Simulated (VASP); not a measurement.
# BeH2 (Fm-3m) in VASP: notebook

Aim: see how the results for BeH2 move with the level of theory and the settings. Levels: PBE, LDA. Tasks: single point.

Program: VASP 6.6.1. These are calculated values, not measurements. Logs are shortened: lines on timing, memory, paths and dates and some standing lists are left out, and cuts for length are marked.

**1. The cell of the first run**

The structure is cubic, space group Fm-3m (No. 225). Conventional cell: a = 3.950 Å, b = 3.950 Å, c = 3.950 Å, α = 90.00°, β = 90.00°, γ = 90.00°. Be (site symmetry m-3m) has 8 H at 1.71 Å within 2.3 Å. Within 2.3 Å of H (site symmetry -43m) lie 4 Be at 1.71 Å and 6 H at 1.97 Å.

**2. Single point, PBE**

File INCAR:

```
SYSTEM = BeH2
PREC     = Accurate       ! precision mode
ENCUT    = 600            ! plane-wave cutoff, eV
EDIFF    = 1E-6           ! SCF threshold, eV
ISMEAR   = -1             ! smearing method
SIGMA    = 0.02           ! smearing width, eV
LREAL    = .FALSE.        ! projectors in reciprocal space
LASPH    = .TRUE.         ! aspherical terms in the spheres
NELM     = 120            ! most SCF steps
ALGO     = Normal         ! electronic algorithm
ISIF     = 2              ! what is computed and relaxed
LWAVE    = .FALSE.        ! write WAVECAR
LCHARG   = .FALSE.        ! write CHGCAR
GGA      = PE             ! functional
NBANDS   = 9              ! bands
GGA_COMPAT= .FALSE.
```

File KPOINTS:

```
Automatic mesh
0
G
  6 6 6
  0 0 0
```

File POSCAR:

```
BeH2
1.0
    0.0000000000      1.9749473532      1.9749473532
    1.9749473532      0.0000000000      1.9749473532
    1.9749473532      1.9749473532      0.0000000000
Be H
1 2
Direct
    0.0000000000      0.0000000000      0.0000000000
    0.2500000000      0.2500000000      0.2500000000
    0.7500000000      0.7500000000      0.7500000000
```

Potentials or basis: VASP PAW PBE potentials, release 64 (Be, H).

Run with:

```sh
$ cat potpaw_PBE.64/Be/POTCAR potpaw_PBE.64/H/POTCAR > POTCAR
$ mpirun -np 1 vasp_std > vasp.out
```

OUTCAR:

```text
SYSTEM = BeH2
   PREC = Accurate
   ENCUT = 600
   EDIFF = 1E-6
   ISMEAR = -1
   LREAL = .FALSE.
   LASPH = .TRUE.
   NELM = 120
   ISIF = 2
   GGA = PE

 ion  position               nearest neighbor table
   1  0.000  0.000  0.000-
   2  0.250  0.250  0.250-
   3  0.750  0.750  0.750-

  LATTYP: Found a face centered cubic cell.
 ALAT       =     3.9498947064

  Lattice vectors:

 A1 = (   0.0000000000,   1.9749473532,   1.9749473532)
 A2 = (   1.9749473532,   0.0000000000,   1.9749473532)
 A3 = (   1.9749473532,   1.9749473532,   0.0000000000)

Analysis of symmetry for initial positions (statically):
=====================================================================
 Subroutine PRICEL returns:
 Original cell was already a primitive cell.

 Routine SETGRP: Setting up the symmetry group for a
 face centered cubic supercell.

 Subroutine GETGRP returns: Found 48 space group operations
 (whereof 48 operations were pure point group operations)
 out of a pool of 48 trial point group operations.

The static configuration has the point symmetry O_h .

Analysis of symmetry for dynamics (positions and initial velocities):
=====================================================================
 Subroutine PRICEL returns:
 Original cell was already a primitive cell.

 Routine SETGRP: Setting up the symmetry group for a
 face centered cubic supercell.

 Subroutine GETGRP returns: Found 48 space group operations
 (whereof 48 operations were pure point group operations)
 out of a pool of 48 trial point group operations.

The dynamic configuration has the point symmetry O_h .

 Subroutine INISYM returns: Found 48 space group operations
 (whereof 48 operations are pure point group operations),
 and found     1 'primitive' translations

----------------------------------------------------------------------------------------

                                     Primitive cell

  volume of cell :      15.4062

  direct lattice vectors                    reciprocal lattice vectors
     0.000000000  1.974947353  1.974947353    -0.253171306  0.253171306  0.253171306
     1.974947353  0.000000000  1.974947353     0.253171306 -0.253171306  0.253171306
     1.974947353  1.974947353  0.000000000     0.253171306  0.253171306 -0.253171306

  length of vectors
     2.792997332  2.792997332  2.792997332     0.438505564  0.438505564  0.438505564

  position of ions in fractional coordinates (direct lattice)
     0.000000000  0.000000000  0.000000000
     0.250000000  0.250000000  0.250000000
     0.750000000  0.750000000  0.750000000

  ion indices of the primitive-cell ions
   primitive index   ion index
                 1           1
                 2           2
                 3           3

----------------------------------------------------------------------------------------

 KPOINTS: Automatic mesh

Automatic generation of k-mesh.
 Grid dimensions read from file:
 generate k-points for:    6    6    6

 Generating k-lattice:

  Cartesian coordinates                     Fractional coordinates (reciprocal lattice)
    -0.042195218  0.042195218  0.042195218     0.166666667  0.000000000  0.000000000
     0.042195218 -0.042195218  0.042195218     0.000000000  0.166666667  0.000000000
     0.042195218  0.042195218 -0.042195218     0.000000000  0.000000000  0.166666667

  Length of vectors
     0.073084261  0.073084261  0.073084261

  Shift w.r.t. Gamma in fractional coordinates (k-lattice)
     0.000000000  0.000000000  0.000000000

 Subroutine IBZKPT returns following result:
 ===========================================

 Found     16 irreducible k-points:

 Following reciprocal coordinates:
            Coordinates               Weight
  0.000000  0.000000  0.000000      1.000000
  0.166667  0.000000  0.000000      8.000000
  0.333333  0.000000  0.000000      8.000000
  0.500000  0.000000  0.000000      4.000000
  0.166667  0.166667  0.000000      6.000000
  0.333333  0.166667  0.000000     24.000000
[... 8 lines left out ...]
 -0.333333  0.333333  0.166667     24.000000
 -0.333333  0.500000  0.166667     12.000000
   k-points           NKPTS =     16   k-points in BZ     NKDIM =     16   number of bands    NBANDS=      9
   number of dos      NEDOS =    301   number of ions     NIONS =      3
   total plane-waves  NPLWV =  13824
   dimension x,y,z NGX =    24 NGY =   24 NGZ =   24
   dimension x,y,z NGXF=    48 NGYF=   48 NGZF=   48
   ions per type =               1   2
   NGX,Y,Z   is equivalent  to a cutoff of  14.29, 14.29, 14.29 a.u.
   NGXF,Y,Z  is equivalent  to a cutoff of  28.57, 28.57, 28.57 a.u.
 SYSTEM =  BeH2
   PREC   = accura    normal or accurate (medium, high low for compatibility)
   ISTART =      0    job   : 0-new  1-cont  2-samecut
   ICHARG =      2    charge: 1-file 2-atom 10-const
   ISPIN  =      1    spin polarized calculation?
   LNONCOLLINEAR =      F non collinear calculations
   LSORBIT =      F    spin-orbit coupling
   LASPH  =      T    aspherical Exc in radial PAW
   ENCUT  =  600.0 eV  44.10 Ry    6.64 a.u.   5.58  5.58  5.58*2*pi/ulx,y,z
   NELM   =    120;   NELMIN=  2; NELMDL= -5     # of ELM steps
   EDIFF  = 0.1E-05   stopping-criterion for ELM
   LREAL  =      F    real-space projection
   EDIFFG = 0.1E-04   stopping-criterion for IOM
   NSW    =      0    number of steps for IOM
   IBRION =     -1    ionic relax: 0-MD 1-quasi-New 2-CG
   NFREE  =      0    steps in history (QN), initial steepest desc. (CG)
   ISIF   =      2    stress and relaxation
   ISYM   =      2    0-nonsym 1-usesym 2-fastsym
   POTIM  = 0.5000    time-step for ionic-motion
   TEBEG  =    0.0;   TEEND  =   0.0 temperature during run
   PSTRESS=    0.0 pullay stress
   NELECT =       4.0000    total number of electrons
   NUPDOWN=      -1.0000    fix difference up-down
   EMIN   =  10.00;   EMAX   =-10.00  energy-range for DOS
   EFERMI =   0.00;   METHOD = LEGACY
   ISMEAR =    -1;   SIGMA  =   0.02  broadening in eV -4-tet -1-fermi 0-gaus
   EFERMI_NEDOS =   21; number of points for ismear=-14 and -15
   IALGO  =     38    algorithm
   IMIX   =      4    mixing-type and parameters
     AMIX     =   0.40;   BMIX     =  1.00
     AMIX_MAG =   1.60;   BMIX_MAG =  1.00
  volume/ion in A,a.u.               =       5.14        34.66
  Fermi-wavevector in a.u.,A,eV,Ry     =   1.044390  1.973611 14.840557  1.090750
  Thomas-Fermi vector in A             =   2.179140
   LORBIT       =      0    0 simple, 1 ext, 2 COOP (PROOUT), +10 PAW based schemes
   GGA     = PE    functional components
   LHFCALC =     F    Hartree Fock is set to
   AEXX    =    0.0000 exact exchange contribution
   IVDW    =     0    specifies the selected vdW correction
   LEPSILON=     F    determine dielectric tensor
   LRPA    =     F    only Hartree local field effects (RPA)
 non-spin polarized calculation
  energy-cutoff  :      600.00
  volume of cell :       15.41
 maximum number of plane-waves:       531
 NGX is ok and might be reduce to    24
   NGX = 11   NGY = 11   NGZ = 11

 number of electron       3.9999999 magnetization

 Free energy of the ion-electron system (eV)
  ---------------------------------------------------
  ext. energy  EPLUGINS =         0.00000000
  ---------------------------------------------------
  free energy    TOTEN  =        -9.21087014 eV

  energy without entropy =       -9.21087014  energy(sigma->0) =       -9.21087014

 E-fermi :   5.4014     XC(G=0): -10.1357

 val. band max:        4.9909483686   @ k =   0.3333   0.3333   0.0000
 cond. band min:       5.8458586908   @ k =  -0.3333   0.3333   0.0000
 fundamental gap:      0.8549103221
 Fermi energy:         5.4013759983

 k-point     1 :       0.0000    0.0000    0.0000
  band No.  band energies     occupation
      1      -8.6105      2.00000
      2       9.2557      0.00000
      3      14.7488      0.00000
      4      14.7488      0.00000
      5      14.7488      0.00000
      6      20.3436      0.00000
      7      20.3436      0.00000
      8      20.3436      0.00000
      9      25.1813      0.00000

 k-point     2 :       0.1667    0.0000    0.0000
  band No.  band energies     occupation
      1      -7.9529      2.00000
      2       6.9402      0.00000
      3      13.1928      0.00000
      4      13.9042      0.00000
      5      13.9042      0.00000
      6      21.6054      0.00000
      7      21.6054      0.00000
      8      21.7217      0.00000
      9      25.8426      0.00000

 k-point     3 :       0.3333    0.0000    0.0000
  band No.  band energies     occupation
      1      -5.9854      2.00000
      2       1.8992      2.00000
      3      12.9275      0.00000
      4      12.9275      0.00000
      5      14.0611      0.00000
      6      18.4353      0.00000
      7      20.5670      0.00000
      8      20.5670      0.00000
      9      28.1350      0.00000

 k-point     4 :       0.5000    0.0000    0.0000
  band No.  band energies     occupation
      1      -3.2023      2.00000
      2      -2.0916      2.00000
      3      12.6050      0.00000
      4      12.6050      0.00000
      5      15.9674      0.00000
      6      15.9861      0.00000
      7      19.6226      0.00000
      8      19.6226      0.00000
      9      27.6812      0.00000
[... 109 lines left out ...]
 k-point    14 :       0.5000    0.3333    0.1667
  band No.  band energies     occupation
      1      -4.3942      2.00000
      2       1.7777      2.00000
      3       7.7633      0.00000
      4       9.0002      0.00000
      5      14.1555      0.00000
      6      17.2836      0.00000
      7      22.3998      0.00000
      8      27.4370      0.00000
      9      28.2401      0.00000

 k-point    15 :      -0.3333    0.3333    0.1667
  band No.  band energies     occupation
      1      -1.6893      2.00000
      2      -1.2434      2.00000
      3       7.0316      0.00000
      4       7.6331      0.00000
      5      15.8185      0.00000
      6      17.1768      0.00000
      7      21.7098      0.00000
      8      25.9127      0.00000
      9      31.7596      0.00000

 k-point    16 :      -0.3333    0.5000    0.1667
  band No.  band energies     occupation
      1      -2.1006      2.00000
      2       0.8128      2.00000
      3       4.9169      2.00000
      4       7.0742      0.00000
      5      13.4943      0.00000
      6      18.4521      0.00000
      7      21.0338      0.00000
      8      28.6241      0.00000
      9      34.0067      0.00000

------------------------ aborting loop because EDIFF is reached ----------------------------------------

  FORCE on cell =-STRESS in cart. coord.  units (eV):
  Direction    XX          YY          ZZ          XY          YZ          ZX
  --------------------------------------------------------------------------------------
  -------------------------------------------------------------------------------------
  Total       -0.0016990     -0.0016990     -0.0016990      0.0000000     -0.0000000      0.0000000
  in kB       -0.1766880     -0.1766880     -0.1766880      0.0000000     -0.0000000      0.0000000
  external PRESSURE =      -0.1766880 kB  Pullay stress =       0.0000000 kB

 VOLUME and BASIS-vectors are now :
 -----------------------------------------------------------------------------
  energy-cutoff  :      600.00
  volume of cell :       15.41
      direct lattice vectors                 reciprocal lattice vectors
     0.000000000  1.974947353  1.974947353    -0.253171306  0.253171306  0.253171306
     1.974947353  0.000000000  1.974947353     0.253171306 -0.253171306  0.253171306
     1.974947353  1.974947353  0.000000000     0.253171306  0.253171306 -0.253171306

 POSITION                                       TOTAL-FORCE (eV/Angst)
 -----------------------------------------------------------------------------------
      0.00000      0.00000      0.00000        -0.000000      0.000000     -0.000000
      0.98747      0.98747      0.98747         0.000000      0.000000      0.000000
      2.96242      2.96242      2.96242        -0.000000     -0.000000     -0.000000
 -----------------------------------------------------------------------------------
    total drift:                                0.000000      0.000000      0.000000

  FREE ENERGIE OF THE ION-ELECTRON SYSTEM (eV)
  ---------------------------------------------------
  free  energy   TOTEN  =        -9.2108701353 eV

  energy  without entropy=       -9.2108701353  energy(sigma->0) =       -9.21087014
```

Wall time 4.8 s (1 thread of Intel Xeon 8259CL, shared host); peak memory 0.13 GiB.

Results:

```yaml
Free_energy: -9.2109 eV
Pressure: 0.0 GPa
Band_gap_on_the_k_mesh: zero (band 2 reaches 9.26 eV, above the bottom of band 3 at 4.38 eV)
```

Caveat: the k points lie up to 0.46 Å⁻¹ apart.

**3. Single point, LDA**

File INCAR:

```
SYSTEM = BeH2
  PREC = Accurate
  ENCUT = 600
  EDIFF = 1E-6
  ISMEAR = -1
  SIGMA = 0.02
  LREAL = .False.
  LASPH = .True.
  NELM = 120
  ALGO = Normal
  ISIF = 2
  LWAVE = .False.
  LCHARG = .False.
  NBANDS = 9
  GGA_COMPAT = .False.
```

File KPOINTS:

```
regular mesh
0
Gamma
  6 6 6
  0 0 0
```

POSCAR is that of step 2.

Potentials or basis: VASP PAW LDA potentials, release 64 (Be, H).

Run with:

```sh
$ cat potpaw_LDA.64/Be/POTCAR potpaw_LDA.64/H/POTCAR > POTCAR
$ mpirun -np 1 vasp_std > vasp.out
```

OUTCAR:

```text
SYSTEM = BeH2
   PREC = Accurate
   ENCUT = 600
   EDIFF = 1E-6
   ISMEAR = -1
   LREAL = .False.
   LASPH = .True.
   NELM = 120
   ISIF = 2

 ion  position               nearest neighbor table
   1  0.000  0.000  0.000-
   2  0.250  0.250  0.250-
   3  0.750  0.750  0.750-

  LATTYP: Found a face centered cubic cell.
 ALAT       =     3.9498947064

  Lattice vectors:

 A1 = (   0.0000000000,   1.9749473532,   1.9749473532)
[... 370 lines left out ...]

  FORCE on cell =-STRESS in cart. coord.  units (eV):
  Direction    XX          YY          ZZ          XY          YZ          ZX
  --------------------------------------------------------------------------------------
  -------------------------------------------------------------------------------------
  Total       -0.3258741     -0.3258741     -0.3258741     -0.0000000     -0.0000000      0.0000000
  in kB      -33.8893973    -33.8893973    -33.8893973     -0.0000000     -0.0000000      0.0000000
  external PRESSURE =     -33.8893973 kB  Pullay stress =       0.0000000 kB

 VOLUME and BASIS-vectors are now :
 -----------------------------------------------------------------------------
  energy-cutoff  :      600.00
  volume of cell :       15.41
      direct lattice vectors                 reciprocal lattice vectors
     0.000000000  1.974947353  1.974947353    -0.253171306  0.253171306  0.253171306
     1.974947353  0.000000000  1.974947353     0.253171306 -0.253171306  0.253171306
     1.974947353  1.974947353  0.000000000     0.253171306  0.253171306 -0.253171306

 POSITION                                       TOTAL-FORCE (eV/Angst)
 -----------------------------------------------------------------------------------
      0.00000      0.00000      0.00000        -0.000000     -0.000000      0.000000
      0.98747      0.98747      0.98747         0.000000     -0.000000      0.000000
      2.96242      2.96242      2.96242        -0.000000      0.000000     -0.000000
 -----------------------------------------------------------------------------------
    total drift:                                0.000000      0.000000      0.000000

  FREE ENERGIE OF THE ION-ELECTRON SYSTEM (eV)
  ---------------------------------------------------
  free  energy   TOTEN  =       -10.0642297105 eV

  energy  without entropy=      -10.0642296818  energy(sigma->0) =      -10.06422970
```

OSZICAR:

```text
N       E                     dE             d eps       ncg     rms          rms(c)
DAV:   1    -0.609517697555E+01   -0.60952E+01   -0.22080E+03   296   0.428E+02
DAV:   2    -0.102814171813E+02   -0.41862E+01   -0.40715E+01   405   0.509E+01
DAV:   3    -0.103307884347E+02   -0.49371E-01   -0.49297E-01   329   0.436E+00
DAV:   4    -0.103308361024E+02   -0.47668E-04   -0.47665E-04   350   0.117E-01
DAV:   5    -0.103308361058E+02   -0.34248E-08   -0.33708E-08   347   0.134E-03    0.341E+00
DAV:   6    -0.101414857929E+02    0.18935E+00   -0.11206E-01   303   0.131E+00    0.184E+00
DAV:   7    -0.100643208526E+02    0.77165E-01   -0.16966E-01   302   0.171E+00    0.197E-01
DAV:   8    -0.100643217512E+02   -0.89860E-06   -0.20187E-03   303   0.273E-01    0.582E-02
DAV:   9    -0.100642304098E+02    0.91341E-04   -0.17161E-04   311   0.502E-02    0.621E-03
DAV:  10    -0.100642297105E+02    0.69934E-06   -0.36600E-06   335   0.119E-02
   1 F= -.10064230E+02 E0= -.10064230E+02  d E =-.287142E-07
```

Wall time 4.4 s (1 thread of Intel Xeon 8259CL, shared host); peak memory 0.12 GiB.

What came out:

```
Free energy            : -10.0642 eV
Pressure               : -3.4 GPa
Band gap on the k mesh : zero (band 2 reaches 9.39 eV, above the bottom of band 3 at 4.15 eV)
```

Caveat: the k points lie up to 0.46 Å⁻¹ apart.
